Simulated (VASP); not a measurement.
# SiC (P6_3/mmc) in VASP: a series of runs

The runs below take SiC through single point, with HSE06, PBE-based screened hybrid with 35 % exact exchange, PBE-based screened hybrid with 30 % exact exchange.

Everything below comes from runs of VASP 6.6.1. Logs are shortened: lines on timing, memory, paths and dates and some standing lists are left out, and cuts for length are marked.

### 1 The cell of the first run

Symmetry: P6_3/mmc, No. 194, hexagonal system. The conventional cell has a = 3.137 Å, b = 3.137 Å, c = 4.933 Å, α = 90.00°, β = 90.00°, γ = 120.00°. Within 2.5 Å of Si (site symmetry -6m2) lie 5 C at 1.81 to 2.47 Å. C (site symmetry -6m2) has 5 Si at 1.81 to 2.47 Å within 2.5 Å.

### 2 Single point, HSE06

Contents of POSCAR:

```
SiC
1.0
    3.1373352533      0.0000000000      0.0000000000
   -1.5686676266      2.7170120295      0.0000000000
    0.0000000000      0.0000000000      4.9327190645
Si C
2 2
Direct
    0.3333333333      0.6666666667      0.2500000000
    0.6666666667      0.3333333333      0.7500000000
    0.6666666667      0.3333333333      0.2500000000
    0.3333333333      0.6666666667      0.7500000000
```

Contents of INCAR.step1:

```
ALGO = Normal
EDIFF = 1E-5
ENCUT = 520
GGA = PE
ISIF = 2
ISMEAR = -1
LASPH = T
LCHARG = F
LREAL = F
LWAVE = T
NBANDS = 16
NELM = 100
PREC = Accurate
SIGMA = 0.02
```

Contents of INCAR.step2:

```
ALGO = Normal
EDIFF = 1E-6
ENCUT = 520
GGA = PE
HFSCREEN = 0.2079
ISIF = 2
ISMEAR = -1
ISTART = 1
LASPH = T
LCHARG = F
LHFCALC = T
LREAL = F
LWAVE = F
NBANDS = 16
NELM = 100
PREC = Accurate
PRECFOCK = Normal
SIGMA = 0.02
```

Contents of KPOINTS:

```
k-points
0
Gamma
  6 6 2
```

Potentials or basis: VASP PAW PBE potentials, release 64 (Si, C).

Run with:

```
$ cat potpaw_PBE.64/Si/POTCAR potpaw_PBE.64/C/POTCAR > POTCAR
$ cp INCAR.step1 INCAR
$ mpirun -np 1 vasp_std > vasp.out
$ cp INCAR.step2 INCAR
$ mpirun -np 1 vasp_std > vasp.out
```

OUTCAR:

```text
EDIFF = 1E-6
   ENCUT = 520
   GGA = PE
   HFSCREEN = 0.2079
   ISIF = 2
   ISMEAR = -1
   ISTART = 1
   LASPH = T
   LHFCALC = T
   LREAL = F
   NELM = 100
   PREC = Accurate
   PRECFOCK = Normal

 ion  position               nearest neighbor table
   1  0.333  0.667  0.250-   3 1.81   3 1.81   3 1.81   4 2.47   4 2.47   2 3.06   2 3.06   2 3.06
                             2 3.06   2 3.06   2 3.06
   2  0.667  0.333  0.750-   4 1.81   4 1.81   4 1.81   3 2.47   3 2.47   1 3.06   1 3.06   1 3.06
                             1 3.06   1 3.06   1 3.06
   3  0.667  0.333  0.250-   1 1.81   1 1.81   1 1.81   2 2.47   2 2.47
   4  0.333  0.667  0.750-   2 1.81   2 1.81   2 1.81   1 2.47   1 2.47

  LATTYP: Found a hexagonal cell.
 ALAT       =     3.1373352533
 C/A-ratio  =     1.5722639330

  Lattice vectors:

 A1 = (   3.1373352533,   0.0000000000,   0.0000000000)
 A2 = (  -1.5686676266,   2.7170120295,   0.0000000000)
 A3 = (   0.0000000000,   0.0000000000,   4.9327190645)

Analysis of symmetry for initial positions (statically):
=====================================================================
 Subroutine PRICEL returns:
 Original cell was already a primitive cell.

 Routine SETGRP: Setting up the symmetry group for a
 hexagonal supercell.

 Subroutine GETGRP returns: Found 24 space group operations
 (whereof 12 operations were pure point group operations)
 out of a pool of 24 trial point group operations.

The static configuration has the point symmetry D_3d.
 The point group associated with its full space group is D_6h.

Analysis of symmetry for dynamics (positions and initial velocities):
=====================================================================
 Subroutine PRICEL returns:
 Original cell was already a primitive cell.

 Routine SETGRP: Setting up the symmetry group for a
 hexagonal supercell.

 Subroutine GETGRP returns: Found 24 space group operations
 (whereof 12 operations were pure point group operations)
 out of a pool of 24 trial point group operations.

The dynamic configuration has the point symmetry D_3d.
 The point group associated with its full space group is D_6h.

 Subroutine INISYM returns: Found 24 space group operations
 (whereof 12 operations are pure point group operations),
[... 94 lines left out ...]
   NFREE  =      0    steps in history (QN), initial steepest desc. (CG)
   ISIF   =      2    stress and relaxation
   ISYM   =      3    0-nonsym 1-usesym 2-fastsym
   POTIM  = 0.5000    time-step for ionic-motion
   TEBEG  =    0.0;   TEEND  =   0.0 temperature during run
   PSTRESS=    0.0 pullay stress
   NELECT =      16.0000    total number of electrons
   NUPDOWN=      -1.0000    fix difference up-down
   EMIN   =  10.00;   EMAX   =-10.00  energy-range for DOS
   EFERMI =   0.00;   METHOD = LEGACY
   ISMEAR =    -1;   SIGMA  =   0.02  broadening in eV -4-tet -1-fermi 0-gaus
   EFERMI_NEDOS =   21; number of points for ismear=-14 and -15
   IALGO  =     38    algorithm
   IMIX   =      1    mixing-type and parameters
     AMIX     =   0.40;   BMIX     =  1.00
     AMIX_MAG =   1.60;   BMIX_MAG =  1.00
  volume/ion in A,a.u.               =      10.51        70.94
  Fermi-wavevector in a.u.,A,eV,Ry     =   1.186320  2.241820 19.148231  1.407355
  Thomas-Fermi vector in A             =   2.322495
   LORBIT       =      0    0 simple, 1 ext, 2 COOP (PROOUT), +10 PAW based schemes
   GGA     = PE    functional components
   LHFCALC =     T    Hartree Fock is set to
   PRECFOCK=normal    Normal, Fast or Accurate (Low or Medium for compatibility)
   ENCUT4O =  -1.0   cutoff for four orbital integrals eV
   NKREDX  =     1    reduce k-point grid by
   NKREDY  =     1    reduce k-point grid by
   NKREDZ  =     1    reduce k-point grid by
   AEXX    =    0.2500 exact exchange contribution
   HFSCREEN=    0.2079 screening length (either q_TF or 0.3 A-1)
   HFSCREENC=   0.2079 screening length for correlation (either q_TF or 0.3 A-1)
   ENCUTFOCK=  -1.0 apply spherical cutoff to Coloumb kernel
   IVDW    =     0    specifies the selected vdW correction
   LEPSILON=     F    determine dielectric tensor
   LRPA    =     F    only Hartree local field effects (RPA)
 non-spin polarized calculation
  energy-cutoff  :      520.00
  volume of cell :       42.05
 maximum number of plane-waves:      1148
 NGX is ok and might be reduce to    24

 number of electron      16.0000001 magnetization

 Free energy of the ion-electron system (eV)
  ---------------------------------------------------
  ext. energy  EPLUGINS =         0.00000000
  ---------------------------------------------------
  free energy    TOTEN  =       -32.89854790 eV

  energy without entropy =      -32.89854787  energy(sigma->0) =      -32.89854788

 E-fermi :  10.2536     XC(G=0):  -9.3039

 val. band max:        9.9884280954   @ k =   0.0000   0.0000   0.0000
 cond. band min:      10.5407634602   @ k =   0.5000   0.0000   0.0000
 fundamental gap:      0.5523353648
 Fermi energy:        10.2536182273

 k-point     1 :       0.0000    0.0000    0.0000
  band No.  band energies     occupation
      1      -9.6012      2.00000
      2      -5.8717      2.00000
      3      -0.7249      2.00000
      4       5.0408      2.00000
      5       5.0408      2.00000
      6       6.4341      2.00000
[... 243 lines left out ...]
      3      -1.3481      2.00000
      4      -1.3481      2.00000
      5       0.9441      2.00000
      6       0.9441      2.00000
[... 8 lines left out ...]
     15      19.4916      0.00000
     16      19.4916      0.00000

------------------------ aborting loop because EDIFF is reached ----------------------------------------

  FORCE on cell =-STRESS in cart. coord.  units (eV):
  Direction    XX          YY          ZZ          XY          YZ          ZX
  --------------------------------------------------------------------------------------
  -------------------------------------------------------------------------------------
  Total       -0.5756109     -0.5756109     -0.0199210     -0.0000000      0.0000000      0.0000000
  in kB      -21.9331368    -21.9331368     -0.7590736     -0.0000000      0.0000000      0.0000000
  external PRESSURE =     -14.8751157 kB  Pullay stress =       0.0000000 kB

 VOLUME and BASIS-vectors are now :
 -----------------------------------------------------------------------------
  energy-cutoff  :      520.00
  volume of cell :       42.05
      direct lattice vectors                 reciprocal lattice vectors
     3.137335253  0.000000000  0.000000000     0.318741836  0.184025685  0.000000000
    -1.568667627  2.717012030  0.000000000     0.000000000  0.368051370  0.000000000
     0.000000000  0.000000000  4.932719064     0.000000000  0.000000000  0.202727945

 POSITION                                       TOTAL-FORCE (eV/Angst)
 -----------------------------------------------------------------------------------
     -0.00000      1.81134      1.23318        -0.000000     -0.000000     -0.000000
      1.56867      0.90567      3.69954         0.000000      0.000000     -0.000000
      1.56867      0.90567      1.23318         0.000000     -0.000000      0.000000
     -0.00000      1.81134      3.69954        -0.000000     -0.000000     -0.000000
 -----------------------------------------------------------------------------------
    total drift:                               -0.000000      0.000000     -0.000000

  FREE ENERGIE OF THE ION-ELECTRON SYSTEM (eV)
  ---------------------------------------------------
  free  energy   TOTEN  =       -32.8985478968 eV

  energy  without entropy=      -32.8985478681  energy(sigma->0) =      -32.89854788
```

OSZICAR.step1:

```text
N       E                     dE             d eps       ncg     rms          rms(c)
DAV:   1     0.275517353408E+02    0.27552E+02   -0.72622E+03   448   0.906E+02
DAV:   2    -0.297386057514E+02   -0.57290E+02   -0.52124E+02   624   0.156E+02
DAV:   3    -0.324278487771E+02   -0.26892E+01   -0.26763E+01   600   0.310E+01
DAV:   4    -0.324487585630E+02   -0.20910E-01   -0.20903E-01   520   0.333E+00
DAV:   5    -0.324489621871E+02   -0.20362E-03   -0.20362E-03   576   0.313E-01    0.130E+01
DAV:   6    -0.283757074885E+02    0.40733E+01   -0.69997E+00   544   0.166E+01    0.558E+00
DAV:   7    -0.283236060601E+02    0.52101E-01   -0.12024E+00   592   0.641E+00    0.251E+00
DAV:   8    -0.283035363353E+02    0.20070E-01   -0.67301E-02   544   0.163E+00    0.675E-01
DAV:   9    -0.283005897686E+02    0.29466E-02   -0.10801E-02   584   0.709E-01    0.131E-01
DAV:  10    -0.283009867858E+02   -0.39702E-03   -0.12514E-03   496   0.213E-01    0.688E-02
DAV:  11    -0.283010494411E+02   -0.62655E-04   -0.10252E-04   512   0.739E-02    0.134E-02
DAV:  12    -0.283010494699E+02   -0.28783E-07   -0.71561E-06   416   0.165E-02
   1 F= -.28301049E+02 E0= -.28300515E+02  d E =-.106846E-02
```

It took 15 min on 1 thread of Intel Xeon Platinum 8259CL at 2.50GHz (Skylake/Cascade Lake), shared host; peak memory 0.25 GiB.

What came out:

| Quantity | Value |
| --- | --- |
| Free energy | -32.8985 eV |
| Pressure | -1.5 GPa |
| Band gap on the k mesh | 0.55 eV (least direct gap 2.43 eV) |

Levels at points of the mesh, in eV from the valence-band top:
```tsv
k point	band 6	band 7	band 8	band 9	band 10	band 11
(0.00, 0.00, 0.00)	-3.55	-3.55	0.00	2.43	4.59	4.80
(0.50, 0.00, 0.00)	-6.92	-4.82	-4.51	0.55	3.95	4.80
(0.00, 0.00, 0.50)	-4.30	-4.30	-4.30	3.82	3.82	5.44
(0.50, 0.00, 0.50)	-6.02	-3.35	-3.35	2.06	2.06	2.42
```

Caveat: the k points lie up to 0.64 Å⁻¹ apart; the PAW data sets were made with another functional, which shifts forces and pressure a little.

### 3 Single point, PBE-based screened hybrid with 35 % exact exchange

POSCAR is that of step 2.

Contents of INCAR.step1:

```
SYSTEM = SiC
ALGO = Normal
EDIFF = 1E-5
ENCUT = 520
GGA = PE
ISIF = 2
ISMEAR = -1
LASPH = .True.
LCHARG = .False.
LREAL = .False.
LWAVE = .True.
NBANDS = 16
NELM = 60
PREC = Accurate
SIGMA = 0.02
```

Contents of INCAR.step2:

```
SYSTEM = SiC
AEXX = 0.35
ALGO = Normal
EDIFF = 1E-6
ENCUT = 520
GGA = PE
HFSCREEN = 0.3
ISIF = 2
ISMEAR = -1
ISTART = 1
LASPH = .True.
LCHARG = .False.
LHFCALC = .True.
LREAL = .False.
LWAVE = .False.
NBANDS = 16
NELM = 60
PREC = Accurate
PRECFOCK = Normal
SIGMA = 0.02
```

Contents of KPOINTS:

```
k-points
0
Gamma
  6 6 2
  0 0 0
```

Potentials or basis: VASP PAW PBE potentials, release 64 (Si, C).

Run with:

```
$ cat potpaw_PBE.64/Si/POTCAR potpaw_PBE.64/C/POTCAR > POTCAR
$ cp INCAR.step1 INCAR
$ mpirun -np 1 vasp_std > vasp.out
$ cp INCAR.step2 INCAR
$ mpirun -np 1 vasp_std > vasp.out
```

It took 12 min on 1 thread of Intel Xeon Platinum 8259CL at 2.50GHz (Skylake/Cascade Lake), shared host; peak memory 0.25 GiB.

The run converged. Its results:

```yaml
Free_energy: -33.6427 eV
Pressure: -2.9 GPa
Band_gap_on_the_k_mesh: 0.57 eV (least direct gap 2.50 eV)
```

Stress tensor (GPa, compression positive):
```
-4.16  0.00  0.00
 0.00 -4.16  0.00
 0.00  0.00 -0.48
```

Levels at points of the mesh, in eV from the valence-band top:
```tsv
k point	band 6	band 7	band 8	band 9	band 10	band 11
(0.00, 0.00, 0.00)	-3.66	-3.66	0.00	2.50	4.69	4.87
(0.50, 0.00, 0.00)	-7.12	-4.97	-4.58	0.57	4.03	4.85
(0.00, 0.00, 0.50)	-4.44	-4.44	-4.44	3.91	3.91	5.52
(0.50, 0.00, 0.50)	-6.19	-3.43	-3.43	2.09	2.09	2.46
```

Caveat: the k points lie up to 0.64 Å⁻¹ apart; the PAW data sets were made with another functional, which shifts forces and pressure a little.

### 4 Single point, PBE-based screened hybrid with 30 % exact exchange

POSCAR is that of step 3.

Contents of INCAR.step1:

```
PREC = Accurate ; ENCUT = 520
EDIFF = 1E-5 ; ISMEAR = -1
SIGMA = 0.02 ; LREAL = False
LASPH = True ; NELM = 60
ALGO = Normal ; ISIF = 2
LWAVE = True ; LCHARG = False
NBANDS = 16 ; GGA = PE
```

Contents of INCAR.step2:

```
PREC = Accurate ; ENCUT = 520
EDIFF = 1E-6 ; ISMEAR = -1
SIGMA = 0.02 ; LREAL = False
LASPH = True ; NELM = 60
ALGO = Normal ; ISIF = 2
LWAVE = False ; LCHARG = False
GGA = PE ; LHFCALC = True
AEXX = 0.3 ; HFSCREEN = 0.3
PRECFOCK = Normal ; NBANDS = 16
ISTART = 1
```

Contents of KPOINTS:

```
Automatic mesh
0
Gamma
  6 6 2
```

Potentials or basis: VASP PAW PBE potentials, release 64 (Si, C).

Run with:

```
$ cat potpaw_PBE.64/Si/POTCAR potpaw_PBE.64/C/POTCAR > POTCAR
$ cp INCAR.step1 INCAR
$ mpirun -np 1 vasp_std > vasp.out
$ cp INCAR.step2 INCAR
$ mpirun -np 1 vasp_std > vasp.out
```

OUTCAR:

```text
PREC = Accurate
   ENCUT = 520
   EDIFF = 1E-6
   ISMEAR = -1
   LREAL = False
   LASPH = True
   NELM = 60
   ISIF = 2
   GGA = PE
   LHFCALC = True
   AEXX = 0.3
   HFSCREEN = 0.3
   PRECFOCK = Normal
   ISTART = 1

 ion  position               nearest neighbor table
   1  0.333  0.667  0.250-   3 1.81   3 1.81   3 1.81   4 2.47   4 2.47   2 3.06   2 3.06   2 3.06
                             2 3.06   2 3.06   2 3.06
   2  0.667  0.333  0.750-   4 1.81   4 1.81   4 1.81   3 2.47   3 2.47   1 3.06   1 3.06   1 3.06
                             1 3.06   1 3.06   1 3.06
   3  0.667  0.333  0.250-   1 1.81   1 1.81   1 1.81   2 2.47   2 2.47
   4  0.333  0.667  0.750-   2 1.81   2 1.81   2 1.81   1 2.47   1 2.47

  LATTYP: Found a hexagonal cell.
 ALAT       =     3.1373352533
 C/A-ratio  =     1.5722639330

  Lattice vectors:

 A1 = (   3.1373352533,   0.0000000000,   0.0000000000)
 A2 = (  -1.5686676266,   2.7170120295,   0.0000000000)
 A3 = (   0.0000000000,   0.0000000000,   4.9327190645)

Analysis of symmetry for initial positions (statically):
=====================================================================
 Subroutine PRICEL returns:
 Original cell was already a primitive cell.

 Routine SETGRP: Setting up the symmetry group for a
 hexagonal supercell.

 Subroutine GETGRP returns: Found 24 space group operations
 (whereof 12 operations were pure point group operations)
 out of a pool of 24 trial point group operations.

The static configuration has the point symmetry D_3d.
 The point group associated with its full space group is D_6h.

Analysis of symmetry for dynamics (positions and initial velocities):
=====================================================================
 Subroutine PRICEL returns:
 Original cell was already a primitive cell.

 Routine SETGRP: Setting up the symmetry group for a
 hexagonal supercell.

[... 124 lines left out ...]
   LHFCALC =     T    Hartree Fock is set to
   PRECFOCK=normal    Normal, Fast or Accurate (Low or Medium for compatibility)
   ENCUT4O =  -1.0   cutoff for four orbital integrals eV
   NKREDX  =     1    reduce k-point grid by
   NKREDY  =     1    reduce k-point grid by
   NKREDZ  =     1    reduce k-point grid by
   AEXX    =    0.3000 exact exchange contribution
   HFSCREEN=    0.3000 screening length (either q_TF or 0.3 A-1)
   HFSCREENC=   0.3000 screening length for correlation (either q_TF or 0.3 A-1)
   ENCUTFOCK=  -1.0 apply spherical cutoff to Coloumb kernel
   IVDW    =     0    specifies the selected vdW correction
   LEPSILON=     F    determine dielectric tensor
   LRPA    =     F    only Hartree local field effects (RPA)
 non-spin polarized calculation
  energy-cutoff  :      520.00
  volume of cell :       42.05
 maximum number of plane-waves:      1148
 NGX is ok and might be reduce to    24

 number of electron      16.0000001 magnetization

 Free energy of the ion-electron system (eV)
  ---------------------------------------------------
  ext. energy  EPLUGINS =         0.00000000
  ---------------------------------------------------
  free energy    TOTEN  =       -32.86321027 eV

  energy without entropy =      -32.86321003  energy(sigma->0) =      -32.86321015

 E-fermi :  10.2643     XC(G=0):  -9.0829

 val. band max:       10.0447652972   @ k =   0.0000   0.0000   0.0000
 cond. band min:      10.5057750457   @ k =   0.5000   0.0000   0.0000
 fundamental gap:      0.4610097485
 Fermi energy:        10.2642841852

 k-point     1 :       0.0000    0.0000    0.0000
  band No.  band energies     occupation
      1      -9.7875      2.00000
      2      -6.0186      2.00000
      3      -0.7383      2.00000
      4       5.0331      2.00000
      5       5.0331      2.00000
      6       6.4476      2.00000
[... 243 lines left out ...]
      3      -1.3870      2.00000
      4      -1.3870      2.00000
      5       0.9356      2.00000
      6       0.9356      2.00000
[... 8 lines left out ...]
     15      19.4890      0.00000
     16      19.4890      0.00000

------------------------ aborting loop because EDIFF is reached ----------------------------------------

  FORCE on cell =-STRESS in cart. coord.  units (eV):
  Direction    XX          YY          ZZ          XY          YZ          ZX
  --------------------------------------------------------------------------------------
  -------------------------------------------------------------------------------------
  Total       -0.7859588     -0.7859588      0.0000367     -0.0000000      0.0000000     -0.0000000
  in kB      -29.9482512    -29.9482512      0.0013979     -0.0000000      0.0000000     -0.0000000
  external PRESSURE =     -19.9650348 kB  Pullay stress =       0.0000000 kB

 VOLUME and BASIS-vectors are now :
 -----------------------------------------------------------------------------
  energy-cutoff  :      520.00
  volume of cell :       42.05
      direct lattice vectors                 reciprocal lattice vectors
     3.137335253  0.000000000  0.000000000     0.318741836  0.184025685  0.000000000
    -1.568667627  2.717012030  0.000000000     0.000000000  0.368051370  0.000000000
     0.000000000  0.000000000  4.932719064     0.000000000  0.000000000  0.202727945

 POSITION                                       TOTAL-FORCE (eV/Angst)
 -----------------------------------------------------------------------------------
     -0.00000      1.81134      1.23318        -0.000000      0.000000      0.000000
      1.56867      0.90567      3.69954         0.000000     -0.000000     -0.000000
      1.56867      0.90567      1.23318         0.000000     -0.000000      0.000000
     -0.00000      1.81134      3.69954        -0.000000      0.000000     -0.000000
 -----------------------------------------------------------------------------------
    total drift:                                0.000000      0.000000     -0.000000

  FREE ENERGIE OF THE ION-ELECTRON SYSTEM (eV)
  ---------------------------------------------------
  free  energy   TOTEN  =       -32.8632102709 eV

  energy  without entropy=      -32.8632100328  energy(sigma->0) =      -32.86321015
```

It took 12 min on 1 thread of Intel Xeon Platinum 8259CL at 2.50GHz (Skylake/Cascade Lake), shared host; peak memory 0.26 GiB.

Results:

```yaml
Free_energy: -32.8632 eV
Pressure: -2.0 GPa
Band_gap_on_the_k_mesh: 0.46 eV (least direct gap 2.36 eV)
```

Caveat: the k points lie up to 0.64 Å⁻¹ apart; the PAW data sets were made with another functional, which shifts forces and pressure a little. A k mesh can miss the band edges.

### 5 Overview

```csv
level,share of exact exchange,screening parameter,gap on the mesh (eV),pressure (GPa)
HSE06,0.25,0.2079 1/Å,0.55,-1.5
PBE-based screened hybrid with 35 % exact exchange,0.35,0.3 1/Å,0.57,-2.9
PBE-based screened hybrid with 30 % exact exchange,0.3,0.3 1/Å,0.46,-2.0
```

Alike in all rows: task single point; potentials or basis VASP PAW PBE potentials, release 64 (Si, C); no spin polarisation; cell as given; k mesh 6 × 6 × 2; cutoff (eV) 520; smearing fermi-dirac 0.02 eV.

Caveats: all runs use coarse meshes; the PAW data sets were made with another functional, which shifts forces and pressure a little.

Absolute energies hang on the potentials; compare differences alone.
